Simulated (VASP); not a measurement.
Here is a VASP 6.6.1 calculation.

File INCAR:

```
ALGO     = Normal         # electronic algorithm
EDIFF    = 1E-6           # SCF threshold, eV
ENCUT    = 500            # plane-wave cutoff, eV
GGA      = PE             # functional
GGA_COMPAT= False        
ISIF     = 2              # what is computed and relaxed
ISMEAR   = 0              # smearing method
LASPH    = True           # aspherical terms in the spheres
LCHARG   = False          # write CHGCAR
LREAL    = False          # projectors in reciprocal space
LWAVE    = False          # write WAVECAR
NBANDS   = 34             # bands
NELM     = 120            # most SCF steps
PREC     = Accurate       # precision mode
SIGMA    = 0.1            # smearing width, eV
```

KPOINTS

```
k-points
0
Gamma
  4 4 4
```

POSCAR

```
NaTi2B6
1.0
    0.0000000000      3.5128700084      3.5128700084
    3.5128700084      0.0000000000      3.5128700084
    3.5128700084      3.5128700084      0.0000000000
Na Ti B
1 2 6
Direct
    0.0000000000      0.0000000000      0.0000000000
    0.2500000000      0.2500000000      0.2500000000
    0.7500000000      0.7500000000      0.7500000000
    0.6767339140      0.3232660860      0.3232660860
    0.3232660860      0.6767339140      0.3232660860
    0.3232660860      0.6767339140      0.6767339140
    0.6767339140      0.3232660860      0.6767339140
    0.3232660860      0.3232660860      0.6767339140
    0.6767339140      0.6767339140      0.3232660860
```

Potentials or basis: VASP PAW PBE potentials, release 64 (Na_pv, Ti_sv, B).

Run with:

```sh
$ cat potpaw_PBE.64/Na_pv/POTCAR potpaw_PBE.64/Ti_sv/POTCAR potpaw_PBE.64/B/POTCAR > POTCAR
$ mpirun -np 1 vasp_std > vasp.out
```

(1) Predict the band gap on the k mesh.

(2) What does it give for the largest force?

(3) Predict the pressure.

Answers

(1) zero (an odd number of electrons rules out a gap without spin polarisation).

(2) 0.021 eV/Å.

(3) 0.3 GPa.

Caveat: the k points lie up to 0.39 Å⁻¹ apart, too coarse for converged energies and pressures of a metal; an odd number of electrons without spin polarisation forces a metal; a magnetic or distorted state may lie lower.

The PBE single point behind this (9 atoms in its input) needed 38 s of wall time on one MPI rank of Intel Xeon 8481C. The host was shared with other jobs, which can slow a run.
